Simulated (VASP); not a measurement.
# SiC (P6_3mc) in VASP: further runs

The runs below take SiC through single point, with PBE.

Everything below comes from runs of VASP 6.6.1. Logs are shortened: lines on timing, memory, paths and dates and some standing lists are left out, and cuts for length are marked.

## 1. The cell of the first run

The structure is hexagonal, space group P6_3mc (No. 186). Conventional cell: a = 3.092 Å, b = 3.092 Å, c = 5.074 Å, α = 90.00°, β = 90.00°, γ = 120.00°. Si (site symmetry 3m) has 4 C at 1.89 to 1.91 Å within 2.5 Å. Within 2.5 Å of C (site symmetry 3m) lie 4 Si at 1.89 to 1.91 Å.

## 2. Single point, PBE

Input file INCAR:

```
PREC     = Accurate       # precision mode
ENCUT    = 600            # plane-wave cutoff, eV
EDIFF    = 1E-6           # SCF threshold, eV
ISMEAR   = 0              # smearing method
SIGMA    = 0.02           # smearing width, eV
LREAL    = False          # projectors in reciprocal space
LASPH    = True           # aspherical terms in the spheres
NELM     = 120            # most SCF steps
ALGO     = Normal         # electronic algorithm
ISIF     = 2              # what is computed and relaxed
LWAVE    = False          # write WAVECAR
LCHARG   = False          # write CHGCAR
GGA      = PE             # functional
NBANDS   = 16             # bands
GGA_COMPAT= False
```

Input file KPOINTS:

```
Automatic mesh
0
Gamma
  12 12 6
```

Input file POSCAR:

```
SiC
1.0
    3.0919395494      0.0000000000      0.0000000000
   -1.5459697747      2.6776981967      0.0000000000
    0.0000000000      0.0000000000      5.0742811848
Si C
2 2
Direct
    0.3333333333      0.6666666667      0.0010812597
    0.6666666667      0.3333333333      0.5010812597
    0.3333333333      0.6666666667      0.3769187403
    0.6666666667      0.3333333333      0.8769187403
```

Potentials or basis: VASP PAW PBE potentials, release 64 (Si, C).

Started as:

```bash
$ cat potpaw_PBE.64/Si/POTCAR potpaw_PBE.64/C/POTCAR > POTCAR
$ mpirun -np 1 vasp_std > vasp.out
```

OUTCAR:

```text
PREC = Accurate
   ENCUT = 600
   EDIFF = 1E-6
   ISMEAR = 0
   LREAL = False
   LASPH = True
   NELM = 120
   ISIF = 2
   GGA = PE

 ion  position               nearest neighbor table
   1  0.333  0.667  0.001-   4 1.89   4 1.89   4 1.89   3 1.91   2 3.10   2 3.10   2 3.10   2 3.10
                             2 3.10   2 3.10
   2  0.667  0.333  0.501-   3 1.89   3 1.89   3 1.89   4 1.91   1 3.10   1 3.10   1 3.10   1 3.10
                             1 3.10   1 3.10
   3  0.333  0.667  0.377-   2 1.89   2 1.89   2 1.89   1 1.91
   4  0.667  0.333  0.877-   1 1.89   1 1.89   1 1.89   2 1.91

  LATTYP: Found a hexagonal cell.
 ALAT       =     3.0919395494
 C/A-ratio  =     1.6411320803

  Lattice vectors:

 A1 = (   3.0919395494,   0.0000000000,   0.0000000000)
 A2 = (  -1.5459697747,   2.6776981967,   0.0000000000)
 A3 = (   0.0000000000,   0.0000000000,   5.0742811848)

Analysis of symmetry for initial positions (statically):
=====================================================================
 Subroutine PRICEL returns:
 Original cell was already a primitive cell.

 Routine SETGRP: Setting up the symmetry group for a
 hexagonal supercell.

 Subroutine GETGRP returns: Found 12 space group operations
 (whereof  6 operations were pure point group operations)
 out of a pool of 24 trial point group operations.

The static configuration has the point symmetry C_3v.
 The point group associated with its full space group is C_6v.

Analysis of symmetry for dynamics (positions and initial velocities):
=====================================================================
 Subroutine PRICEL returns:
 Original cell was already a primitive cell.

 Routine SETGRP: Setting up the symmetry group for a
 hexagonal supercell.

 Subroutine GETGRP returns: Found 12 space group operations
 (whereof  6 operations were pure point group operations)
 out of a pool of 24 trial point group operations.

The dynamic configuration has the point symmetry C_3v.
 The point group associated with its full space group is C_6v.

 Subroutine INISYM returns: Found 12 space group operations
 (whereof  6 operations are pure point group operations),
 and found     1 'primitive' translations

----------------------------------------------------------------------------------------

                                     Primitive cell
[... 95 lines left out ...]
   EDIFF  = 0.1E-05   stopping-criterion for ELM
   LREAL  =      F    real-space projection
   EDIFFG = 0.1E-04   stopping-criterion for IOM
   NSW    =      0    number of steps for IOM
   IBRION =     -1    ionic relax: 0-MD 1-quasi-New 2-CG
   NFREE  =      0    steps in history (QN), initial steepest desc. (CG)
   ISIF   =      2    stress and relaxation
   ISYM   =      2    0-nonsym 1-usesym 2-fastsym
   POTIM  = 0.5000    time-step for ionic-motion
   TEBEG  =    0.0;   TEEND  =   0.0 temperature during run
   PSTRESS=    0.0 pullay stress
   NELECT =      16.0000    total number of electrons
   NUPDOWN=      -1.0000    fix difference up-down
   EMIN   =  10.00;   EMAX   =-10.00  energy-range for DOS
   EFERMI =   0.00;   METHOD = LEGACY
   ISMEAR =     0;   SIGMA  =   0.02  broadening in eV -4-tet -1-fermi 0-gaus
   EFERMI_NEDOS =   21; number of points for ismear=-14 and -15
   IALGO  =     38    algorithm
   IMIX   =      4    mixing-type and parameters
     AMIX     =   0.40;   BMIX     =  1.00
     AMIX_MAG =   1.60;   BMIX_MAG =  1.00
  volume/ion in A,a.u.               =      10.50        70.88
  Fermi-wavevector in a.u.,A,eV,Ry     =   1.186659  2.242460 19.159160  1.408159
  Thomas-Fermi vector in A             =   2.322827
   LORBIT       =      0    0 simple, 1 ext, 2 COOP (PROOUT), +10 PAW based schemes
   GGA     = PE    functional components
   LHFCALC =     F    Hartree Fock is set to
   AEXX    =    0.0000 exact exchange contribution
   IVDW    =     0    specifies the selected vdW correction
   LEPSILON=     F    determine dielectric tensor
   LRPA    =     F    only Hartree local field effects (RPA)
 non-spin polarized calculation
 Gauss-broadening in eV      SIGMA  =   0.02
  energy-cutoff  :      600.00
  volume of cell :       42.01
 maximum number of plane-waves:      1420
 NGX is ok and might be reduce to    28

 number of electron      16.0000000 magnetization

 Free energy of the ion-electron system (eV)
  ---------------------------------------------------
  ext. energy  EPLUGINS =         0.00000000
  ---------------------------------------------------
  free energy    TOTEN  =       -30.11300277 eV

  energy without entropy =      -30.11300277  energy(sigma->0) =      -30.11300277

 E-fermi :   8.2505     XC(G=0): -11.2825

 val. band max:        8.0832808518   @ k =   0.0000   0.0000   0.0000
 cond. band min:      10.3873184184   @ k =   0.3333   0.3333   0.0000
 fundamental gap:      2.3040375666
 Fermi energy:         8.2504842368

 k-point     1 :       0.0000    0.0000    0.0000
  band No.  band energies     occupation
      1      -7.3618      2.00000
      2      -3.8529      2.00000
      3      -0.5248      2.00000
      4       6.7740      2.00000
      5       6.7740      2.00000
      6       7.9733      2.00000
[... 433 lines left out ...]
      3       0.8007      2.00000
      4       2.5078      2.00000
      5       3.3291      2.00000
      6       5.2617      2.00000
[... 8 lines left out ...]
     15      19.2408      0.00000
     16      20.0126      0.00000

 [... further k-points ...]

------------------------ aborting loop because EDIFF is reached ----------------------------------------

  FORCE on cell =-STRESS in cart. coord.  units (eV):
  Direction    XX          YY          ZZ          XY          YZ          ZX
  --------------------------------------------------------------------------------------
  -------------------------------------------------------------------------------------
  Total       -0.0493034     -0.0493034     -0.0463075      0.0000000      0.0000000     -0.0000000
  in kB       -1.8802693     -1.8802693     -1.7660163      0.0000000      0.0000000     -0.0000000
  external PRESSURE =      -1.8421850 kB  Pullay stress =       0.0000000 kB

 VOLUME and BASIS-vectors are now :
 -----------------------------------------------------------------------------
  energy-cutoff  :      600.00
  volume of cell :       42.01
      direct lattice vectors                 reciprocal lattice vectors
     3.091939549  0.000000000  0.000000000     0.323421588  0.186727541  0.000000000
    -1.545969775  2.677698197  0.000000000     0.000000000  0.373455082  0.000000000
     0.000000000  0.000000000  5.074281185     0.000000000  0.000000000  0.197072248

 POSITION                                       TOTAL-FORCE (eV/Angst)
 -----------------------------------------------------------------------------------
     -0.00000      1.78513      0.00549         0.000000      0.000000      0.000147
      1.54597      0.89257      2.54263        -0.000000     -0.000000      0.000147
     -0.00000      1.78513      1.91259         0.000000     -0.000000     -0.000147
      1.54597      0.89257      4.44973        -0.000000     -0.000000     -0.000147
 -----------------------------------------------------------------------------------
    total drift:                               -0.000000     -0.000000      0.000496

  FREE ENERGIE OF THE ION-ELECTRON SYSTEM (eV)
  ---------------------------------------------------
  free  energy   TOTEN  =       -30.1130027678 eV

  energy  without entropy=      -30.1130027678  energy(sigma->0) =      -30.11300277
```

OSZICAR:

```text
N       E                     dE             d eps       ncg     rms          rms(c)
DAV:   1     0.307171184922E+02    0.30717E+02   -0.77749E+03  2432   0.997E+02
DAV:   2    -0.309232802964E+02   -0.61640E+02   -0.56091E+02  3448   0.167E+02
DAV:   3    -0.337297287962E+02   -0.28064E+01   -0.27934E+01  3208   0.327E+01
DAV:   4    -0.337510190376E+02   -0.21290E-01   -0.21287E-01  2888   0.348E+00
DAV:   5    -0.337512280328E+02   -0.20900E-03   -0.20899E-03  3208   0.331E-01    0.122E+01
DAV:   6    -0.301917649971E+02    0.35595E+01   -0.64351E+00  3056   0.155E+01    0.548E+00
DAV:   7    -0.301306277119E+02    0.61137E-01   -0.10778E+00  3488   0.605E+00    0.244E+00
DAV:   8    -0.301141633888E+02    0.16464E-01   -0.45794E-02  2744   0.138E+00    0.616E-01
DAV:   9    -0.301126532135E+02    0.15102E-02   -0.73852E-03  3128   0.583E-01    0.123E-01
DAV:  10    -0.301129740904E+02   -0.32088E-03   -0.10363E-03  2952   0.185E-01    0.577E-02
DAV:  11    -0.301130010854E+02   -0.26995E-04   -0.10122E-04  2880   0.709E-02    0.135E-02
DAV:  12    -0.301130022010E+02   -0.11156E-05   -0.70251E-06  3104   0.169E-02    0.407E-03
DAV:  13    -0.301130027678E+02   -0.56683E-06   -0.46409E-07  2128   0.463E-03
   1 F= -.30113003E+02 E0= -.30113003E+02  d E =-.115622E-34
```

stdout:

```text
POSCAR found type information on POSCAR SiC
 POSCAR found :  2 types and       4 ions
 scaLAPACK will be used
 LDA part: xc-table for (Slater+PW92), standard interpolation
 POSCAR, INCAR and KPOINTS ok, starting setup
 FFT: planning ... GRIDC
 FFT: planning ... GRID_SOFT
 FFT: planning ... GRID
 WAVECAR not read
 entering main loop
```

Run time: 93 s. Hardware: 1 thread of Intel Xeon (Emerald Rapids), shared host; peak memory 0.2 GiB.

Results:

| Item | Value |
| --- | --- |
| Free energy | -30.1130 eV |
| Pressure | -0.2 GPa |
| Band gap on the k mesh | 2.30 eV (least direct gap 3.94 eV) |

Levels at points of the mesh, in eV from the valence-band top:
```csv
k point,band 5,band 6,band 7,band 8,band 9,band 10,band 11,band 12
"(0.00, 0.00, 0.00)",-1.31,-0.11,0.00,0.00,4.67,6.04,6.58,6.58
"(0.50, 0.00, 0.00)",-5.37,-3.29,-3.24,-1.19,2.75,4.21,6.76,7.07
"(0.00, 0.00, 0.50)",-0.71,-0.71,-0.71,-0.71,5.76,5.76,7.27,7.27
"(0.50, 0.00, 0.50)",-2.42,-2.42,-2.31,-2.31,3.25,3.25,5.19,5.19
```

A k mesh can miss the band edges.

## 3. Single point, PBE

Input file INCAR:

```
SYSTEM = SiC
PREC = Accurate ; ENCUT = 600
EDIFF = 1E-6 ; ISMEAR = 0
SIGMA = 0.02 ; LREAL = .False.
LASPH = .True. ; NELM = 120
ALGO = Normal ; ISIF = 2
LWAVE = .False. ; LCHARG = .False.
GGA = PE ; NBANDS = 16
GGA_COMPAT = .False.
```

Input file KPOINTS:

```
Automatic mesh
0
Gamma
  12 12 6
  0 0 0
```

POSCAR is that of step 2.

Potentials or basis: VASP PAW PBE potentials, release 64 (Si, C).

Started as:

```bash
$ cat potpaw_PBE.64/Si/POTCAR potpaw_PBE.64/C/POTCAR > POTCAR
$ mpirun -np 1 vasp_std > vasp.out
```

Wall time 50 s (1 thread of Intel Xeon 8481C, shared host); peak memory 0.2 GiB.

Results (log left out):

```
Free energy            : -30.1130 eV
Pressure               : -0.2 GPa
Band gap on the k mesh : 2.30 eV (least direct gap 3.94 eV)
```

Levels at points of the mesh, in eV from the valence-band top:
```tsv
k point	band 6	band 7	band 8	band 9	band 10	band 11
(0.00, 0.00, 0.00)	-0.11	0.00	0.00	4.67	6.04	6.58
(0.50, 0.00, 0.00)	-3.29	-3.24	-1.19	2.75	4.21	6.76
(0.00, 0.00, 0.50)	-0.71	-0.71	-0.71	5.76	5.76	7.27
(0.50, 0.00, 0.50)	-2.42	-2.31	-2.31	3.25	3.25	5.19
```
